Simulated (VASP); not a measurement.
# In2Se3 in VASP: single point with PBE+D3(BJ)

Aim: the single point of In2Se3 with PBE+D3(BJ).

All numbers are computed with VASP 6.6.1; they aren't measurements. Logs are shortened: lines on timing, memory, paths and dates and some standing lists are left out, and cuts for length are marked.

## Step 1: The cell of the first run

The cell holds a slab with vacuum, 5 atoms: a = 4.044 Å, b = 4.044 Å, c = 27.730 Å, α = 90.00°, β = 90.00°, γ = 120.00°.

## Step 2: Single point, PBE+D3(BJ)

INCAR reads:

```
SYSTEM = In2Se3
ALGO = Normal ; DIPOL = 0.5 0.5 0.606
EDIFF = 1E-6 ; ENCUT = 400
GGA = PE ; GGA_COMPAT = .FALSE.
IDIPOL = 3 ; ISIF = 2
ISMEAR = 0 ; IVDW = 12
LASPH = .TRUE. ; LCHARG = .TRUE.
LDIPOL = .TRUE. ; LELF = .TRUE.
LREAL = .FALSE. ; LVACPOTAV = .TRUE.
LVHAR = .TRUE. ; LWAVE = .FALSE.
NBANDS = 30 ; NELM = 120
NELMDL = -8 ; PREC = Accurate
SIGMA = 0.04
```

KPOINTS reads:

```
k-points
0
G
  12 12 1
  0 0 0
```

POSCAR reads:

```
In2Se3
1.0
    4.0442888210      0.0000000000      0.0000000000
   -2.0221444105      3.5024568593      0.0000000000
    0.0000000000      0.0000000000     27.7300000000
Se In
3 2
Direct
    0.0000000000      0.0000000000      0.4809681279
    0.6666666667      0.3333333333      0.6178838122
    0.0000000000      0.0000000000      0.7264168645
    0.6666666667      0.3333333333      0.5267627018
    0.3333333333      0.6666666667      0.6783134476
```

Potentials or basis: VASP PAW PBE potentials, release 64 (Se, In_d).

The run is started by

```sh
> cat potpaw_PBE.64/Se/POTCAR potpaw_PBE.64/In_d/POTCAR > POTCAR
> mpirun -np 1 vasp_std > vasp.out
```

OUTCAR:

```text
SYSTEM = In2Se3
   EDIFF = 1E-6
   ENCUT = 400
   GGA = PE
   ISIF = 2
   ISMEAR = 0
   IVDW = 12
   LASPH = .TRUE.
   LREAL = .FALSE.
   NELM = 120
   NELMDL = -8
   PREC = Accurate
 IVDW          = 12

 ion  position               nearest neighbor table
   1  0.000  0.000  0.481-   4 2.66   4 2.66   4 2.66
   2  0.667  0.333  0.618-   4 2.53   5 2.87   5 2.87   5 2.87
   3  0.000  0.000  0.726-   5 2.69   5 2.69   5 2.69
   4  0.667  0.333  0.527-   2 2.53   1 2.66   1 2.66   1 2.66
   5  0.333  0.667  0.678-   3 2.69   3 2.69   3 2.69   2 2.87   2 2.87   2 2.87

  LATTYP: Found a hexagonal cell.
 ALAT       =     4.0442888210
 C/A-ratio  =     6.8565825111

  Lattice vectors:

 A1 = (   4.0442888210,   0.0000000000,   0.0000000000)
 A2 = (  -2.0221444105,   3.5024568593,   0.0000000000)
 A3 = (   0.0000000000,   0.0000000000,  27.7300000000)

Analysis of symmetry for initial positions (statically):
=====================================================================
 Subroutine PRICEL returns:
 Original cell was already a primitive cell.

 Routine SETGRP: Setting up the symmetry group for a
 hexagonal supercell.

 Subroutine GETGRP returns: Found  6 space group operations
 (whereof  6 operations were pure point group operations)
 out of a pool of 24 trial point group operations.

The static configuration has the point symmetry C_3v.

Analysis of symmetry for dynamics (positions and initial velocities):
=====================================================================
 Subroutine PRICEL returns:
 Original cell was already a primitive cell.

 Routine SETGRP: Setting up the symmetry group for a
 hexagonal supercell.

 Subroutine GETGRP returns: Found  6 space group operations
 (whereof  6 operations were pure point group operations)
 out of a pool of 24 trial point group operations.

The dynamic configuration has the point symmetry C_3v.

 Subroutine INISYM returns: Found  6 space group operations
 (whereof  6 operations are pure point group operations),
 and found     1 'primitive' translations

----------------------------------------------------------------------------------------

                                     Primitive cell

  volume of cell :     392.7940

  direct lattice vectors                    reciprocal lattice vectors
     4.044288821  0.000000000  0.000000000     0.247262261  0.142756933  0.000000000
    -2.022144411  3.502456859  0.000000000     0.000000000  0.285513866  0.000000000
     0.000000000  0.000000000 27.730000000     0.000000000  0.000000000  0.036062027

  length of vectors
     4.044288821  4.044288821 27.730000000     0.285513866  0.285513866  0.036062027

  position of ions in fractional coordinates (direct lattice)
     0.000000000  0.000000000  0.480968128
     0.666666667  0.333333333  0.617883812
     0.000000000  0.000000000  0.726416865
     0.666666667  0.333333333  0.526762702
     0.333333333  0.666666667  0.678313448

  ion indices of the primitive-cell ions
   primitive index   ion index
                 1           1
                 2           2
                 3           3
                 4           4
                 5           5

----------------------------------------------------------------------------------------

 KPOINTS: k-points

Automatic generation of k-mesh.
 Grid dimensions read from file:
 generate k-points for:   12   12    1

 Generating k-lattice:

  Cartesian coordinates                     Fractional coordinates (reciprocal lattice)
     0.020605188  0.011896411  0.000000000     0.083333333  0.000000000  0.000000000
     0.000000000  0.023792822  0.000000000     0.000000000  0.083333333  0.000000000
     0.000000000  0.000000000  0.036062027     0.000000000  0.000000000  1.000000000

  Length of vectors
     0.023792822  0.023792822  0.036062027

  Shift w.r.t. Gamma in fractional coordinates (k-lattice)
     0.000000000  0.000000000  0.000000000

 Subroutine IBZKPT returns following result:
 ===========================================

 Found     19 irreducible k-points:

 Following reciprocal coordinates:
            Coordinates               Weight
  0.000000  0.000000  0.000000      1.000000
  0.083333  0.000000  0.000000      6.000000
  0.166667  0.000000  0.000000      6.000000
  0.250000  0.000000  0.000000      6.000000
  0.333333 -0.000000  0.000000      6.000000
  0.416667  0.000000  0.000000      6.000000
[... 11 lines left out ...]
  0.333333  0.250000  0.000000     12.000000
  0.333333  0.333333  0.000000      2.000000
   k-points           NKPTS =     19   k-points in BZ     NKDIM =     19   number of bands    NBANDS=     30
   number of dos      NEDOS =    301   number of ions     NIONS =      5
   total plane-waves  NPLWV = 150528
   dimension x,y,z NGX =    28 NGY =   28 NGZ =  192
   dimension x,y,z NGXF=    56 NGYF=   56 NGZF=  384
   ions per type =               3   2
   NGX,Y,Z   is equivalent  to a cutoff of  11.51, 11.51, 11.51 a.u.
   NGXF,Y,Z  is equivalent  to a cutoff of  23.02, 23.02, 23.02 a.u.
 SYSTEM =  In2Se3
   PREC   = accura    normal or accurate (medium, high low for compatibility)
   ISTART =      0    job   : 0-new  1-cont  2-samecut
   ICHARG =      2    charge: 1-file 2-atom 10-const
   ISPIN  =      1    spin polarized calculation?
   LNONCOLLINEAR =      F non collinear calculations
   LSORBIT =      F    spin-orbit coupling
   LASPH  =      T    aspherical Exc in radial PAW
   ENCUT  =  400.0 eV  29.40 Ry    5.42 a.u.   6.60  6.60 45.22*2*pi/ulx,y,z
   NELM   =    120;   NELMIN=  2; NELMDL= -8     # of ELM steps
   EDIFF  = 0.1E-05   stopping-criterion for ELM
   LREAL  =      F    real-space projection
   EDIFFG = 0.1E-04   stopping-criterion for IOM
   NSW    =      0    number of steps for IOM
   IBRION =     -1    ionic relax: 0-MD 1-quasi-New 2-CG
   NFREE  =      0    steps in history (QN), initial steepest desc. (CG)
   ISIF   =      2    stress and relaxation
   ISYM   =      2    0-nonsym 1-usesym 2-fastsym
   POTIM  = 0.5000    time-step for ionic-motion
   TEBEG  =    0.0;   TEEND  =   0.0 temperature during run
   PSTRESS=    0.0 pullay stress
   NELECT =      44.0000    total number of electrons
   NUPDOWN=      -1.0000    fix difference up-down
   EMIN   =  10.00;   EMAX   =-10.00  energy-range for DOS
   EFERMI =   0.00;   METHOD = LEGACY
   ISMEAR =     0;   SIGMA  =   0.04  broadening in eV -4-tet -1-fermi 0-gaus
   EFERMI_NEDOS =   21; number of points for ismear=-14 and -15
   IALGO  =     38    algorithm
   IMIX   =      4    mixing-type and parameters
     AMIX     =   0.40;   BMIX     =  1.00
     AMIX_MAG =   1.60;   BMIX_MAG =  1.00
  volume/ion in A,a.u.               =      78.56       530.14
  Fermi-wavevector in a.u.,A,eV,Ry     =   0.789170  1.491316  8.473571  0.622790
  Thomas-Fermi vector in A             =   1.894259
   LORBIT       =      0    0 simple, 1 ext, 2 COOP (PROOUT), +10 PAW based schemes
   GGA     = PE    functional components
   LHFCALC =     F    Hartree Fock is set to
   AEXX    =    0.0000 exact exchange contribution
   IVDW    =    12    specifies the selected vdW correction
   LEPSILON=     F    determine dielectric tensor
   LRPA    =     F    only Hartree local field effects (RPA)
 non-spin polarized calculation
 Gauss-broadening in eV      SIGMA  =   0.04
  energy-cutoff  :      400.00
  volume of cell :      392.79
 maximum number of plane-waves:      7255
 NGX is ok and might be reduce to    28
   NGX = 13   NGY = 13   NGZ = 91

 dipolmoment           0.000000      0.000000     -0.000010 electrons x Angstroem

 number of electron      43.9999987 magnetization

 dipolmoment           0.000000      0.000000      0.094026 electrons x Angstroem

 Free energy of the ion-electron system (eV)
  ---------------------------------------------------
  ext. energy  EPLUGINS =         0.00000000
  ---------------------------------------------------
  free energy    TOTEN  =       -18.15063316 eV

  energy without entropy =      -18.15063316  energy(sigma->0) =      -18.15063316

 E-fermi :  -2.2339     XC(G=0):  -3.5807

 val. band max:       -2.4389717054   @ k =   0.1667   0.0000   0.0000
 cond. band min:      -1.5957760796   @ k =   0.0000   0.0000   0.0000
 fundamental gap:      0.8431956258
 Fermi energy:        -2.2338552484

 k-point     1 :       0.0000    0.0000    0.0000
  band No.  band energies     occupation
      1     -17.2007      2.00000
      2     -17.0612      2.00000
      3     -17.0612      2.00000
      4     -16.9493      2.00000
      5     -16.9493      2.00000
      6     -16.2280      2.00000
[... 22 lines left out ...]
     29       2.6146      0.00000
     30       3.2156      0.00000

 k-point     2 :       0.0833    0.0000    0.0000
  band No.  band energies     occupation
      1     -17.2023      2.00000
      2     -17.0797      2.00000
      3     -17.0571      2.00000
      4     -16.9546      2.00000
      5     -16.9492      2.00000
      6     -16.2567      2.00000
[... 22 lines left out ...]
     29       2.6181      0.00000
     30       3.2023      0.00000

 k-point     3 :       0.1667    0.0000    0.0000
  band No.  band energies     occupation
      1     -17.2157      2.00000
      2     -17.1172      2.00000
      3     -17.0464      2.00000
      4     -16.9640      2.00000
      5     -16.9484      2.00000
      6     -16.3209      2.00000
[... 22 lines left out ...]
     29       2.8324      0.00000
     30       3.4224      0.00000

 k-point     4 :       0.2500    0.0000    0.0000
  band No.  band energies     occupation
      1     -17.2568      2.00000
      2     -17.1353      2.00000
      3     -17.0333      2.00000
      4     -16.9722      2.00000
      5     -16.9456      2.00000
      6     -16.3981      2.00000
[... 451 lines left out ...]
     29       4.3696      0.00000
     30       4.4483      0.00000

 k-point    18 :       0.3333    0.2500    0.0000
  band No.  band energies     occupation
      1     -17.3561      2.00000
      2     -17.1303      2.00000
      3     -17.0262      2.00000
      4     -16.9691      2.00000
      5     -16.9486      2.00000
      6     -16.4670      2.00000
[... 22 lines left out ...]
     29       4.4303      0.00000
     30       4.7880      0.00000

 k-point    19 :       0.3333    0.3333    0.0000
  band No.  band energies     occupation
      1     -17.3594      2.00000
      2     -17.1294      2.00000
      3     -17.0279      2.00000
      4     -16.9616      2.00000
      5     -16.9561      2.00000
      6     -16.4514      2.00000
[... 22 lines left out ...]
     29       4.8670      0.00000
     30       5.0005      0.00000

------------------------ aborting loop because EDIFF is reached ----------------------------------------

 Edisp (eV)   -1.26409

 E8    (eV) :    -0.5908

  FORCE on cell =-STRESS in cart. coord.  units (eV):
  Direction    XX          YY          ZZ          XY          YZ          ZX
  --------------------------------------------------------------------------------------
  -------------------------------------------------------------------------------------
  Total      -0.03709    -0.03709    -0.06236    -0.00000     0.00000     0.00000
  in kB      -0.15128    -0.15128    -0.25435    -0.00000     0.00000     0.00000
  external pressure =       -0.19 kB  Pullay stress =        0.00 kB

 VOLUME and BASIS-vectors are now :
 -----------------------------------------------------------------------------
  energy-cutoff  :      400.00
  volume of cell :      392.79
      direct lattice vectors                 reciprocal lattice vectors
     4.044288821  0.000000000  0.000000000     0.247262261  0.142756933  0.000000000
    -2.022144411  3.502456859  0.000000000     0.000000000  0.285513866  0.000000000
     0.000000000  0.000000000 27.730000000     0.000000000  0.000000000  0.036062027

 POSITION                                       TOTAL-FORCE (eV/Angst)
 -----------------------------------------------------------------------------------
      0.00000      0.00000     13.33725        -0.000000     -0.000000      0.022583
      2.02214      1.16749     17.13392         0.000000      0.000000     -0.004826
      0.00000      0.00000     20.14354         0.000000     -0.000000      0.007698
      2.02214      1.16749     14.60713        -0.000000      0.000000     -0.023767
     -0.00000      2.33497     18.80963         0.000000      0.000000     -0.001688
 -----------------------------------------------------------------------------------
    total drift:                               -0.000000     -0.000000      0.000188

  FREE ENERGIE OF THE ION-ELECTRON SYSTEM (eV)
  ---------------------------------------------------
  free  energy   TOTEN  =       -19.4147249390 eV

  energy  without entropy=      -19.4147249390  energy(sigma->0) =      -19.41472494

 vacuum level on the upper side and lower side of the slab         3.877         2.677
```

It took 3.7 min on 1 thread of Intel Xeon 8481C, shared host; peak memory 0.46 GiB.

What came out:

```
Free energy                : -19.4147 eV
Largest force              : 0.024 eV/Å
Band gap on the k mesh     : 0.84 eV (least direct gap 0.92 eV)
Dispersion energy per atom : -0.253 eV
```

Forces in eV/Å, atoms in the order of the input:
```
Se   0.000  0.000  0.023
Se   0.000  0.000 -0.005
Se   0.000  0.000  0.008
In   0.000  0.000 -0.024
In   0.000  0.000 -0.002
```

Caveat: spin-orbit coupling is left out, which moves the levels of the heavy elements.
